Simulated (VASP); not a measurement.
# ScCd2P2 in VASP: notebook, part 2 of 2

VASP 6.6.1.

## Step 3: Single point, PBE+U

File INCAR:

```
SYSTEM = ScCd2P2
  PREC = Accurate
  ENCUT = 520
  EDIFF = 1E-6
  ISMEAR = 0
  SIGMA = 0.1
  LREAL = .False.
  LASPH = .True.
  NELM = 150
  ALGO = Normal
  ISIF = 2
  LWAVE = .False.
  LCHARG = .False.
  LMAXMIX = 4
  LDAU = .True.
  LDAUTYPE = 2
  LDAUL = -1 -1 2
  LDAUU = 0 0 6
  LDAUJ = 0 0 0
  LDAUPRINT = 1
  GGA = PE
  NBANDS = 30
```

File KPOINTS:

```
regular mesh
0
Gamma
  3 3 4
  0 0 0
```

File POSCAR:

```
ScCd2P2
1.0
    5.7299130000      1.2159300000      0.6161380000
    0.8625020000      4.8811750000     -0.7307630000
    1.2458780000     -0.1480830000      4.6144380000
Cd P Sc
2 2 1
Direct
    0.5238836639      0.5089447740      0.0658236988
    0.8988537977      0.2790835417      0.3898550474
    0.1360471324      0.7971253364      0.5701333281
    0.9473259051      0.7984415105      0.1389675243
    0.4043732501      0.0197035651      0.7153293447
```

Potentials or basis: VASP PAW PBE potentials, release 64 (Cd, P, Sc_sv).

Started as:

```sh
$ cat potpaw_PBE.64/Cd/POTCAR potpaw_PBE.64/P/POTCAR potpaw_PBE.64/Sc_sv/POTCAR > POTCAR
$ mpirun -np 1 vasp_std > vasp.out
```

OUTCAR:

```text
SYSTEM = ScCd2P2
   PREC = Accurate
   ENCUT = 520
   EDIFF = 1E-6
   ISMEAR = 0
   LREAL = .False.
   LASPH = .True.
   NELM = 150
   ISIF = 2
   GGA = PE

 ion  position               nearest neighbor table
   1  0.524  0.509  0.066-   3 2.46   2 2.99   4 3.05   2 3.10   5 3.21   5 3.24   5 3.45
   2  0.899  0.279  0.390-   4 2.42   3 2.74   1 2.99   4 3.06   1 3.10   5 3.24   5 3.53   5 3.55

   3  0.136  0.797  0.570-   5 2.46   1 2.46   4 2.55   4 2.66   2 2.74
   4  0.947  0.798  0.139-   2 2.42   3 2.55   3 2.66   1 3.05   2 3.06   5 3.11
   5  0.404  0.020  0.715-   3 2.46   4 3.11   1 3.21   2 3.24   1 3.24   1 3.45   2 3.53   2 3.55

  LATTYP: Found a triclinic cell.
 ALAT       =     5.0103686135
 B/A-ratio  =     1.2923930237
 C/A-ratio  =     1.2295785040
 COS(alpha) =     0.0095745287
 COS(beta)  =     0.4356512771
 COS(gamma) =     0.6806654004

  Lattice vectors:

 A1 = (   0.8625020000,   4.8811750000,  -0.7307630000)
 A2 = (   2.1083800000,   4.7330920000,   3.8836750000)
 A3 = (   4.4840350000,   1.3640130000,  -3.9983000000)

Analysis of symmetry for initial positions (statically):
=====================================================================
[... 213 lines left out ...]
 cond. band min:       3.8747744131   @ k =   0.0000   0.0000   0.0000
 fundamental gap:      0.0690916279
 Fermi energy:         3.8668975332

 k-point     1 :       0.0000    0.0000    0.0000
  band No.  band energies     occupation
      1     -48.7902      2.00000
      2     -27.4376      2.00000
      3     -27.3289      2.00000
      4     -27.1915      2.00000
      5      -8.6179      2.00000
      6      -5.9781      2.00000
[... 616 lines left out ...]
     29       6.3178      0.00000
     30       6.5420      0.00000

------------------------ aborting loop because EDIFF is reached ----------------------------------------

  FORCE on cell =-STRESS in cart. coord.  units (eV):
  Direction    XX          YY          ZZ          XY          YZ          ZX
  --------------------------------------------------------------------------------------
  -------------------------------------------------------------------------------------
  Total        0.7214761      0.9790820     -0.7257180      1.0735626      2.8739157      1.9152479
  in kB        9.7409136     13.2189462     -9.7981849     14.4945625     38.8017915     25.8584662
  external PRESSURE =       4.3872250 kB  Pullay stress =       0.0000000 kB

 VOLUME and BASIS-vectors are now :
 -----------------------------------------------------------------------------
  energy-cutoff  :      520.00
  volume of cell :      118.67
      direct lattice vectors                 reciprocal lattice vectors
     5.729913000  1.215930000  0.616138000     0.188894284 -0.041210878 -0.052323135
     0.862502000  4.881175000 -0.730763000    -0.048050727  0.216340906  0.019916131
     1.245878000 -0.148083000  4.614438000    -0.032831439  0.039763351  0.226851513

 POSITION                                       TOTAL-FORCE (eV/Angst)
 -----------------------------------------------------------------------------------
      3.52278      3.11151      0.25461         0.688273     -0.299785     -0.769244
      5.87678      2.39747      2.14884         0.109518      1.719165      0.613049
      2.17738      3.97190      2.13216        -1.716480     -0.681583      0.828262
      6.28989      5.02864      0.64147        -0.115774     -1.492460     -0.468455
      3.22523      0.48194      3.53559         1.034463      0.754662     -0.203611
 -----------------------------------------------------------------------------------
    total drift:                                0.000456     -0.000119      0.000130

  FREE ENERGIE OF THE ION-ELECTRON SYSTEM (eV)
  ---------------------------------------------------
  free  energy   TOTEN  =       -15.3584290397 eV

  energy  without entropy=      -15.3513309981  energy(sigma->0) =      -15.35488002
```

OSZICAR:

```text
N       E                     dE             d eps       ncg     rms          rms(c)
DAV:   1     0.461265471906E+03    0.46127E+03   -0.20808E+04  1140   0.141E+03
DAV:   2     0.189876137273E+02   -0.44228E+03   -0.42853E+03  1172   0.444E+02
DAV:   3    -0.176810597634E+02   -0.36669E+02   -0.35435E+02  1704   0.123E+02
DAV:   4    -0.190545384505E+02   -0.13735E+01   -0.13581E+01  1648   0.226E+01
DAV:   5    -0.190832123977E+02   -0.28674E-01   -0.28639E-01  1424   0.276E+00    0.107E+01
DAV:   6    -0.154026196749E+02    0.36806E+01   -0.10156E+01  1688   0.231E+01    0.625E+00
DAV:   7    -0.153965407352E+02    0.60789E-02   -0.15496E+00  1610   0.664E+00    0.350E+00
DAV:   8    -0.153856693419E+02    0.10871E-01   -0.43848E-01  1598   0.429E+00    0.953E-01
DAV:   9    -0.153620592903E+02    0.23610E-01   -0.24048E-01  1696   0.371E+00    0.581E-01
DAV:  10    -0.153578530694E+02    0.42062E-02   -0.16621E-02  1716   0.991E-01    0.337E-01
DAV:  11    -0.153579849380E+02   -0.13187E-03   -0.53191E-03  1752   0.660E-01    0.147E-01
DAV:  12    -0.153583137511E+02   -0.32881E-03   -0.12909E-03  1706   0.188E-01    0.438E-02
DAV:  13    -0.153584040687E+02   -0.90318E-04   -0.18283E-04  1556   0.721E-02    0.220E-02
DAV:  14    -0.153584237650E+02   -0.19696E-04   -0.25994E-05  1832   0.325E-02    0.101E-02
DAV:  15    -0.153584287507E+02   -0.49857E-05   -0.12704E-05  1452   0.240E-02    0.367E-03
DAV:  16    -0.153584290397E+02   -0.28898E-06   -0.55024E-07   904   0.552E-03
   1 F= -.15358429E+02 E0= -.15354880E+02  d E =-.709804E-02
```

Run time: 91 s. Hardware: 1 thread of AMD EPYC (Zen 3), shared host; peak memory 0.25 GiB.

Results:

```
Free energy            : -15.3584 eV
Pressure               : 0.4 GPa
Largest force          : 2.024 eV/Å
Band gap on the k mesh : zero (an odd number of electrons rules out a gap without spin polarisation)
```

Forces on the atoms (eV/Å):
```
Cd   0.688 -0.300 -0.769
Cd   0.110  1.719  0.613
P   -1.716 -0.682  0.828
P   -0.116 -1.492 -0.468
Sc   1.034  0.755 -0.204
```

Eigenvalues of the final occupation matrices:
```csv
site,spin,trace,eigenvalues
site 5 d,1,0.34,0.03 0.04 0.05 0.06 0.16
site 5 d,2,0.34,0.03 0.04 0.05 0.06 0.16
```

Caveat: the k points lie up to 0.47 Å⁻¹ apart, too coarse for converged energies and pressures of a metal; U without spin polarisation on a metal has little footing; the U is typed as a test and isn't derived for this compound.

## Step 4: Single point, PBE+U

File INCAR:

```
ALGO = Normal
EDIFF = 1E-6
ENCUT = 520
GGA = PE
ISIF = 2
ISMEAR = 0
LASPH = T
LCHARG = F
LDAU = T
LDAUJ = 0 0 0
LDAUL = -1 -1 2
LDAUPRINT = 1
LDAUTYPE = 2
LDAUU = 0 0 6
LMAXMIX = 4
LREAL = F
LWAVE = F
NBANDS = 30
NELM = 150
PREC = Accurate
SIGMA = 0.1
```

File KPOINTS:

```
k-points
0
Gamma
  3 3 4
```

File POSCAR:

```
ScCd2P2
1.0
    5.7299130000      1.2159300000      0.6161380000
    0.8625020000      4.8811750000     -0.7307630000
    1.2458780000     -0.1480830000      4.6144380000
Cd P Sc
2 2 1
Direct
    0.5260798020      0.5034796344      0.0602798284
    0.9022416998      0.2768251295      0.3952219459
    0.1594313504      0.7856700729      0.5696635010
    0.9263844484      0.8189322234      0.1384638188
    0.3887273473      0.0327912418      0.7164430286
```

Potentials or basis: VASP PAW PBE potentials, release 64 (Cd, P, Sc_sv).

Started as:

```sh
$ cat potpaw_PBE.64/Cd/POTCAR potpaw_PBE.64/P/POTCAR potpaw_PBE.64/Sc_sv/POTCAR > POTCAR
$ mpirun -np 1 vasp_std > vasp.out
```

OUTCAR:

```text
EDIFF = 1E-6
   ENCUT = 520
   GGA = PE
   ISIF = 2
   ISMEAR = 0
   LASPH = T
   LREAL = F
   NELM = 150
   PREC = Accurate

 ion  position               nearest neighbor table
   1  0.526  0.503  0.060-   3 2.43   2 2.95   2 3.15   4 3.18   5 3.20   5 3.30   4 3.36   5 3.49

   2  0.902  0.277  0.395-   4 2.39   3 2.79   1 2.95   4 3.15   1 3.15   5 3.21   5 3.59
   3  0.159  0.786  0.570-   5 2.34   1 2.43   4 2.54   2 2.79   4 2.84
   4  0.926  0.819  0.138-   2 2.39   3 2.54   3 2.84   5 3.09   2 3.15   1 3.18   1 3.36
   5  0.389  0.033  0.716-   3 2.34   4 3.09   1 3.20   2 3.21   1 3.30   1 3.49   2 3.59

  LATTYP: Found a triclinic cell.
 ALAT       =     5.0103686135
 B/A-ratio  =     1.2923930237
 C/A-ratio  =     1.2295785040
 COS(alpha) =     0.0095745287
 COS(beta)  =     0.4356512771
 COS(gamma) =     0.6806654004

  Lattice vectors:

 A1 = (   0.8625020000,   4.8811750000,  -0.7307630000)
 A2 = (   2.1083800000,   4.7330920000,   3.8836750000)
 A3 = (   4.4840350000,   1.3640130000,  -3.9983000000)

[... 208 lines left out ...]
  free energy    TOTEN  =       -15.00228003 eV

  energy without entropy =      -14.99735834  energy(sigma->0) =      -14.99981918

 E-fermi :   3.7647     XC(G=0):  -9.7998

 val. band max:        3.6859957170   @ k =   0.3333   0.3333  -0.0000
 cond. band min:       3.8405886202   @ k =   0.0000   0.0000   0.0000
 fundamental gap:      0.1545929031
 Fermi energy:         3.7647142242

 k-point     1 :       0.0000    0.0000    0.0000
  band No.  band energies     occupation
      1     -48.5965      2.00000
      2     -27.2660      2.00000
      3     -27.1606      2.00000
      4     -27.0174      2.00000
      5      -8.4610      2.00000
      6      -6.1652      2.00000
[... 616 lines left out ...]
     29       6.5046      0.00000
     30       6.6642      0.00000

------------------------ aborting loop because EDIFF is reached ----------------------------------------

  FORCE on cell =-STRESS in cart. coord.  units (eV):
  Direction    XX          YY          ZZ          XY          YZ          ZX
  --------------------------------------------------------------------------------------
  -------------------------------------------------------------------------------------
  Total        2.0099635      2.0857281      0.3375399      3.0939315      4.2704630      2.7218718
  in kB       27.1372555     28.1601818      4.5572508     41.7723061     57.6570895     36.7489917
  external PRESSURE =      19.9515627 kB  Pullay stress =       0.0000000 kB

 VOLUME and BASIS-vectors are now :
 -----------------------------------------------------------------------------
  energy-cutoff  :      520.00
  volume of cell :      118.67
      direct lattice vectors                 reciprocal lattice vectors
     5.729913000  1.215930000  0.616138000     0.188894284 -0.041210878 -0.052323135
     0.862502000  4.881175000 -0.730763000    -0.048050727  0.216340906  0.019916131
     1.245878000 -0.148083000  4.614438000    -0.032831439  0.039763351  0.226851513

 POSITION                                       TOTAL-FORCE (eV/Angst)
 -----------------------------------------------------------------------------------
      3.52375      3.08832      0.23437         0.725304     -0.301320     -0.938752
      5.90093      2.38977      2.17734         0.269470      1.733335      0.730642
      2.30090      3.94449      2.15277        -2.810897     -1.332050      0.644498
      6.18694      5.10327      0.61127        -0.117594     -1.716333     -0.691024
      3.14826      0.52663      3.52153         1.933717      1.616368      0.254636
 -----------------------------------------------------------------------------------
    total drift:                                0.000207      0.000569      0.000243

  FREE ENERGIE OF THE ION-ELECTRON SYSTEM (eV)
  ---------------------------------------------------
  free  energy   TOTEN  =       -15.0022800252 eV

  energy  without entropy=      -14.9973583357  energy(sigma->0) =      -14.99981918
```

OSZICAR:

```text
N       E                     dE             d eps       ncg     rms          rms(c)
DAV:   1     0.459302537022E+03    0.45930E+03   -0.20815E+04  1140   0.141E+03
DAV:   2     0.176588808923E+02   -0.44164E+03   -0.42804E+03  1208   0.443E+02
DAV:   3    -0.174340831036E+02   -0.35093E+02   -0.33940E+02  1728   0.122E+02
DAV:   4    -0.186921865212E+02   -0.12581E+01   -0.12495E+01  1606   0.213E+01
DAV:   5    -0.187208182059E+02   -0.28632E-01   -0.28615E-01  1420   0.292E+00    0.108E+01
DAV:   6    -0.150326322922E+02    0.36882E+01   -0.10851E+01  1696   0.241E+01    0.633E+00
DAV:   7    -0.150305621977E+02    0.20701E-02   -0.15128E+00  1584   0.661E+00    0.358E+00
DAV:   8    -0.150141539753E+02    0.16408E-01   -0.34887E-01  1518   0.383E+00    0.894E-01
DAV:   9    -0.150033267367E+02    0.10827E-01   -0.16504E-01  1696   0.307E+00    0.540E-01
DAV:  10    -0.150004470869E+02    0.28796E-02   -0.18449E-02  1758   0.119E+00    0.297E-01
DAV:  11    -0.150016359941E+02   -0.11889E-02   -0.19535E-03  1904   0.362E-01    0.158E-01
DAV:  12    -0.150021661184E+02   -0.53012E-03   -0.18472E-03  1570   0.208E-01    0.548E-02
DAV:  13    -0.150022536905E+02   -0.87572E-04   -0.32175E-04  1688   0.147E-01    0.274E-02
DAV:  14    -0.150022700812E+02   -0.16391E-04   -0.24274E-05  1756   0.304E-02    0.124E-02
DAV:  15    -0.150022799158E+02   -0.98347E-05   -0.28436E-05  1568   0.427E-02    0.445E-03
DAV:  16    -0.150022800252E+02   -0.10931E-06   -0.18748E-06  1192   0.989E-03
   1 F= -.15002280E+02 E0= -.14999819E+02  d E =-.492169E-02
```

stdout:

```text
POSCAR found type information on POSCAR CdP Sc
 POSCAR found :  3 types and       5 ions
 scaLAPACK will be used
 LDA part: xc-table for (Slater+PW92), standard interpolation
 POSCAR, INCAR and KPOINTS ok, starting setup
 FFT: planning ... GRIDC
 FFT: planning ... GRID_SOFT
 FFT: planning ... GRID
 WAVECAR not read
 entering main loop
```

Run time: 92 s. Hardware: 1 thread of AMD EPYC (Zen 3), shared host; peak memory 0.25 GiB.

Results:

- Free energy: -15.0023 eV
- Pressure: 2.0 GPa
- Largest force: 3.177 eV/Å
- Band gap on the k mesh: zero (an odd number of electrons rules out a gap without spin polarisation)

Forces on the atoms (eV/Å):
```
Cd   0.725 -0.301 -0.939
Cd   0.269  1.733  0.731
P   -2.811 -1.332  0.644
P   -0.118 -1.716 -0.691
Sc   1.934  1.616  0.255
```

Stress tensor (GPa, compression positive):
```
2.71 4.18 3.67
4.18 2.82 5.77
3.67 5.77 0.46
```

Eigenvalues of the final occupation matrices:
| site | spin | trace | eigenvalues |
| --- | --- | --- | --- |
| site 5 d | 1 | 0.37 | 0.02 0.04 0.05 0.06 0.19 |
| site 5 d | 2 | 0.37 | 0.02 0.04 0.05 0.06 0.19 |

Caveat: the k points lie up to 0.47 Å⁻¹ apart, too coarse for converged energies and pressures of a metal; U without spin polarisation on a metal has little footing; the U is typed as a test and isn't derived for this compound.

## Step 5: Summary

```csv
cell,gap on the mesh (eV),pressure (GPa),largest force (eV/Å)
"as given, atomic positions A",none,-2.5,0.97
"as given, atomic positions B",none,0.4,2.02
"as given, atomic positions C",none,2.0,3.18
```

Alike in all rows: task single point; level PBE+U; potentials or basis VASP PAW PBE potentials, release 64 (Cd, P, Sc_sv); no spin polarisation; Sc d U = 6.0 eV; k mesh 3 × 3 × 4; cutoff (eV) 520; smearing gaussian 0.1 eV.

Caveats: all runs use coarse meshes; U without spin polarisation on a metal has little footing; the U is typed as a test and isn't derived for this compound.

Absolute energies hang on the potentials; compare differences alone.

The gap in the log of VASP goes by the Fermi energy; the results here count the filled bands.